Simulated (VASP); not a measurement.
# Si (C2/m) in VASP: single point with PBE

Aim: the single point of Si with PBE.

All numbers are computed with VASP 6.6.1; they aren't measurements. Logs are shortened: lines on timing, memory, paths and dates and some standing lists are left out, and cuts for length are marked.

## 1. The cell of the first run

The typed cell holds 2 atoms: a = 3.868 Å, b = 3.868 Å, c = 3.868 Å, α = 60.00°, β = 60.00°, γ = 60.00°.

## 2. Single point, PBE

File INCAR:

```
SYSTEM = Si
ALGO = Normal
EDIFF = 1E-6
ENCUT = 500
GGA = PE
GGA_COMPAT = .False.
ISIF = 2
ISMEAR = 0
LASPH = .True.
LCHARG = .False.
LREAL = .False.
LWAVE = .False.
NBANDS = 11
NELM = 120
PREC = Accurate
SIGMA = 0.01
```

File KPOINTS:

```
k-points
0
Gamma
  6 6 6
  0 0 0
```

File POSCAR:

```
Si
1.0
    0.0000000000      2.7350000000      2.7350000000
    2.7350000000      0.0000000000      2.7350000000
    2.7350000000      2.7350000000      0.0000000000
Si
2
Direct
    0.0000000000      0.0000000000      0.0000000000
    0.2530000000      0.2510000000      0.2480000000
```

Potentials or basis: VASP PAW PBE potentials, release 64 (Si).

On the command line:

```
cat potpaw_PBE.64/Si/POTCAR > POTCAR
mpirun -np 1 vasp_std > vasp.out
```

OUTCAR:

```text
SYSTEM = Si
   EDIFF = 1E-6
   ENCUT = 500
   GGA = PE
   ISIF = 2
   ISMEAR = 0
   LASPH = .True.
   LREAL = .False.
   NELM = 120
   PREC = Accurate

 ion  position               nearest neighbor table
   1  0.000  0.000  0.000-   2 2.36   2 2.37   2 2.37   2 2.37
   2  0.253  0.251  0.248-   1 2.36   1 2.37   1 2.37   1 2.37

  LATTYP: Found a face centered cubic cell.
 ALAT       =     5.4700000000

  Lattice vectors:

 A1 = (   0.0000000000,   2.7350000000,   2.7350000000)
 A2 = (   2.7350000000,   0.0000000000,   2.7350000000)
 A3 = (   2.7350000000,   2.7350000000,   0.0000000000)

Analysis of symmetry for initial positions (statically):
=====================================================================
 Subroutine PRICEL returns:
 Original cell was already a primitive cell.

 Routine SETGRP: Setting up the symmetry group for a
 face centered cubic supercell.

 Subroutine GETGRP returns: Found  4 space group operations
 (whereof  2 operations were pure point group operations)
 out of a pool of 48 trial point group operations.

The static configuration has the point symmetry C_1h.
 The point group associated with its full space group is C_2h.

Analysis of symmetry for dynamics (positions and initial velocities):
=====================================================================
 Subroutine PRICEL returns:
 Original cell was already a primitive cell.

 Routine SETGRP: Setting up the symmetry group for a
 face centered cubic supercell.

 Subroutine GETGRP returns: Found  4 space group operations
 (whereof  2 operations were pure point group operations)
 out of a pool of 48 trial point group operations.

The dynamic configuration has the point symmetry C_1h.
 The point group associated with its full space group is C_2h.

 Subroutine INISYM returns: Found  4 space group operations
 (whereof  2 operations are pure point group operations),
 and found     1 'primitive' translations

----------------------------------------------------------------------------------------

                                     Primitive cell

  volume of cell :      40.9168

  direct lattice vectors                    reciprocal lattice vectors
     0.000000000  2.735000000  2.735000000    -0.182815356  0.182815356  0.182815356
     2.735000000  0.000000000  2.735000000     0.182815356 -0.182815356  0.182815356
     2.735000000  2.735000000  0.000000000     0.182815356  0.182815356 -0.182815356

  length of vectors
     3.867874093  3.867874093  3.867874093     0.316645486  0.316645486  0.316645486

  position of ions in fractional coordinates (direct lattice)
     0.000000000  0.000000000  0.000000000
     0.253000000  0.251000000  0.248000000

  ion indices of the primitive-cell ions
   primitive index   ion index
                 1           1
                 2           2

----------------------------------------------------------------------------------------

 KPOINTS: k-points

Automatic generation of k-mesh.
 Grid dimensions read from file:
 generate k-points for:    6    6    6

 Generating k-lattice:

  Cartesian coordinates                     Fractional coordinates (reciprocal lattice)
    -0.030469226  0.030469226  0.030469226     0.166666667  0.000000000  0.000000000
     0.030469226 -0.030469226  0.030469226     0.000000000  0.166666667  0.000000000
     0.030469226  0.030469226 -0.030469226     0.000000000  0.000000000  0.166666667

  Length of vectors
     0.052774248  0.052774248  0.052774248

  Shift w.r.t. Gamma in fractional coordinates (k-lattice)
     0.000000000  0.000000000  0.000000000

 Subroutine IBZKPT returns following result:
 ===========================================

 Found     68 irreducible k-points:

 Following reciprocal coordinates:
            Coordinates               Weight
  0.000000  0.000000  0.000000      1.000000
  0.166667  0.000000  0.000000      2.000000
  0.000000  0.166667  0.000000      2.000000
  0.000000  0.000000  0.166667      4.000000
  0.333333  0.000000  0.000000      2.000000
  0.000000  0.333333  0.000000      2.000000
[... 16 lines left out ...]
  0.166667  0.166667 -0.333333      4.000000
  0.500000  0.333333  0.500000      4.000000
 [... further k-points ...]
   k-points           NKPTS =     68   k-points in BZ     NKDIM =     68   number of bands    NBANDS=     11
   number of dos      NEDOS =    301   number of ions     NIONS =      2
   total plane-waves  NPLWV =  21952
   dimension x,y,z NGX =    28 NGY =   28 NGZ =   28
   dimension x,y,z NGXF=    56 NGYF=   56 NGZF=   56
   ions per type =               2
   NGX,Y,Z   is equivalent  to a cutoff of  12.03, 12.03, 12.03 a.u.
   NGXF,Y,Z  is equivalent  to a cutoff of  24.07, 24.07, 24.07 a.u.
 SYSTEM =  Si
   PREC   = accura    normal or accurate (medium, high low for compatibility)
   ISTART =      0    job   : 0-new  1-cont  2-samecut
   ICHARG =      2    charge: 1-file 2-atom 10-const
   ISPIN  =      1    spin polarized calculation?
   LNONCOLLINEAR =      F non collinear calculations
   LSORBIT =      F    spin-orbit coupling
   LASPH  =      T    aspherical Exc in radial PAW
   ENCUT  =  500.0 eV  36.75 Ry    6.06 a.u.   7.05  7.05  7.05*2*pi/ulx,y,z
   NELM   =    120;   NELMIN=  2; NELMDL= -5     # of ELM steps
   EDIFF  = 0.1E-05   stopping-criterion for ELM
   LREAL  =      F    real-space projection
   EDIFFG = 0.1E-04   stopping-criterion for IOM
   NSW    =      0    number of steps for IOM
   IBRION =     -1    ionic relax: 0-MD 1-quasi-New 2-CG
   NFREE  =      0    steps in history (QN), initial steepest desc. (CG)
   ISIF   =      2    stress and relaxation
   ISYM   =      2    0-nonsym 1-usesym 2-fastsym
   POTIM  = 0.5000    time-step for ionic-motion
   TEBEG  =    0.0;   TEEND  =   0.0 temperature during run
   PSTRESS=    0.0 pullay stress
   NELECT =       8.0000    total number of electrons
   NUPDOWN=      -1.0000    fix difference up-down
   EMIN   =  10.00;   EMAX   =-10.00  energy-range for DOS
   EFERMI =   0.00;   METHOD = LEGACY
   ISMEAR =     0;   SIGMA  =   0.01  broadening in eV -4-tet -1-fermi 0-gaus
   EFERMI_NEDOS =   21; number of points for ismear=-14 and -15
   IALGO  =     38    algorithm
   IMIX   =      4    mixing-type and parameters
     AMIX     =   0.40;   BMIX     =  1.00
     AMIX_MAG =   1.60;   BMIX_MAG =  1.00
  volume/ion in A,a.u.               =      20.46       138.06
  Fermi-wavevector in a.u.,A,eV,Ry     =   0.950176  1.795573 12.283814  0.902835
  Thomas-Fermi vector in A             =   2.078528
   LORBIT       =      0    0 simple, 1 ext, 2 COOP (PROOUT), +10 PAW based schemes
   GGA     = PE    functional components
   LHFCALC =     F    Hartree Fock is set to
   AEXX    =    0.0000 exact exchange contribution
   IVDW    =     0    specifies the selected vdW correction
   LEPSILON=     F    determine dielectric tensor
   LRPA    =     F    only Hartree local field effects (RPA)
 non-spin polarized calculation
 Gauss-broadening in eV      SIGMA  =   0.01
  energy-cutoff  :      500.00
  volume of cell :       40.92
 maximum number of plane-waves:      1056
   NGX = 15   NGY = 15   NGZ = 15

 number of electron       8.0000000 magnetization

 Free energy of the ion-electron system (eV)
  ---------------------------------------------------
  ext. energy  EPLUGINS =         0.00000000
  ---------------------------------------------------
  free energy    TOTEN  =       -10.82545193 eV

  energy without entropy =      -10.82545193  energy(sigma->0) =      -10.82545193

 E-fermi :   5.7218     XC(G=0):  -9.3200

 val. band max:        5.6692544406   @ k =   0.0000   0.0000   0.0000
 cond. band min:       6.3398785707   @ k =   0.5000   0.5000   0.0000
 fundamental gap:      0.6706241301
 Fermi energy:         5.7218040142

 k-point     1 :       0.0000    0.0000    0.0000
  band No.  band energies     occupation
      1      -6.1947      2.00000
      2       5.5588      2.00000
      3       5.6231      2.00000
      4       5.6693      2.00000
      5       8.1391      0.00000
      6       8.1663      0.00000
      7       8.2050      0.00000
      8       8.7432      0.00000
      9      13.3217      0.00000
     10      13.3224      0.00000
     11      13.4904      0.00000

 k-point     2 :       0.1667    0.0000    0.0000
  band No.  band energies     occupation
      1      -5.8392      2.00000
      2       3.2228      2.00000
      3       5.1711      2.00000
      4       5.2154      2.00000
      5       7.9160      0.00000
      6       8.7891      0.00000
      7       8.8230      0.00000
      8      10.8780      0.00000
      9      12.6822      0.00000
     10      12.6874      0.00000
     11      14.6088      0.00000

 k-point     3 :       0.0000    0.1667    0.0000
  band No.  band energies     occupation
      1      -5.8399      2.00000
      2       3.2430      2.00000
      3       5.1450      2.00000
      4       5.2190      2.00000
      5       7.9040      0.00000
      6       8.7772      0.00000
      7       8.8345      0.00000
      8      10.8857      0.00000
      9      12.6891      0.00000
     10      12.6981      0.00000
     11      14.6117      0.00000
[... 267 lines left out ...]
 k-point    23 :       0.1667    0.1667   -0.3333
  band No.  band energies     occupation
      1      -3.7674      2.00000
      2      -0.8835      2.00000
      3       2.8993      2.00000
      4       3.8499      2.00000
      5       7.6274      0.00000
      6       9.6669      0.00000
      7      10.2333      0.00000
      8      12.0005      0.00000
      9      14.9455      0.00000
     10      16.0274      0.00000
     11      17.2812      0.00000

 k-point    24 :       0.5000    0.3333    0.5000
  band No.  band energies     occupation
      1      -3.7678      2.00000
      2      -0.8804      2.00000
      3       2.8737      2.00000
      4       3.8733      2.00000
      5       7.6468      0.00000
      6       9.6667      0.00000
      7      10.2060      0.00000
      8      11.9863      0.00000
      9      14.9621      0.00000
     10      16.0344      0.00000
     11      17.2649      0.00000

 [... further k-points ...]

------------------------ aborting loop because EDIFF is reached ----------------------------------------

  FORCE on cell =-STRESS in cart. coord.  units (eV):
  Direction    XX          YY          ZZ          XY          YZ          ZX
  --------------------------------------------------------------------------------------
  -------------------------------------------------------------------------------------
  Total        0.0007046      0.0007046     -0.0009822     -0.0974049      0.0249339     -0.0249339
  in kB        0.0275880      0.0275880     -0.0384613     -3.8140767      0.9763355     -0.9763356
  external PRESSURE =       0.0055716 kB  Pullay stress =       0.0000000 kB

 VOLUME and BASIS-vectors are now :
 -----------------------------------------------------------------------------
  energy-cutoff  :      500.00
  volume of cell :       40.92
      direct lattice vectors                 reciprocal lattice vectors
     0.000000000  2.735000000  2.735000000    -0.182815356  0.182815356  0.182815356
     2.735000000  0.000000000  2.735000000     0.182815356 -0.182815356  0.182815356
     2.735000000  2.735000000  0.000000000     0.182815356  0.182815356 -0.182815356

 POSITION                                       TOTAL-FORCE (eV/Angst)
 -----------------------------------------------------------------------------------
      0.00000      0.00000      0.00000        -0.036853      0.036853      0.143596
      1.36476      1.37023      1.37844         0.036853     -0.036853     -0.143596
 -----------------------------------------------------------------------------------
    total drift:                                0.000000     -0.000000     -0.000001

  FREE ENERGIE OF THE ION-ELECTRON SYSTEM (eV)
  ---------------------------------------------------
  free  energy   TOTEN  =       -10.8254519341 eV

  energy  without entropy=      -10.8254519341  energy(sigma->0) =      -10.82545193
```

Run time: 32 s. Hardware: 1 thread of Intel Xeon (Emerald Rapids), shared host; peak memory 0.16 GiB.

What came out:

- Free energy: -10.8255 eV
- Pressure: 0.0 GPa
- Largest force: 0.153 eV/Å
- Band gap on the k mesh: 0.67 eV (least direct gap 2.47 eV)

Forces in eV/Å, atoms in the order of the input:
```
Si  -0.037  0.037  0.144
Si   0.037 -0.037 -0.144
```

Stress tensor (GPa, compression positive):
```
 0.00 -0.38 -0.10
-0.38  0.00  0.10
-0.10  0.10  0.00
```

Levels at points of the mesh, in eV from the valence-band top:
```csv
k point,band 2,band 3,band 4,band 5,band 6,band 7
"(0.00, 0.00, 0.00)",-0.11,-0.05,0.00,2.47,2.50,2.54
"(0.50, 0.00, 0.00)",-6.96,-1.24,-1.20,1.42,3.28,3.33
"(0.00, 0.50, 0.00)",-6.93,-1.26,-1.19,1.41,3.26,3.34
"(0.00, 0.00, 0.50)",-6.89,-1.27,-1.21,1.40,3.25,3.32
"(0.50, 0.50, 0.00)",-7.76,-2.86,-2.83,0.67,0.72,9.87
"(0.00, 0.50, 0.50)",-7.79,-2.85,-2.84,0.69,0.70,9.87
```

A k mesh can miss the band edges.
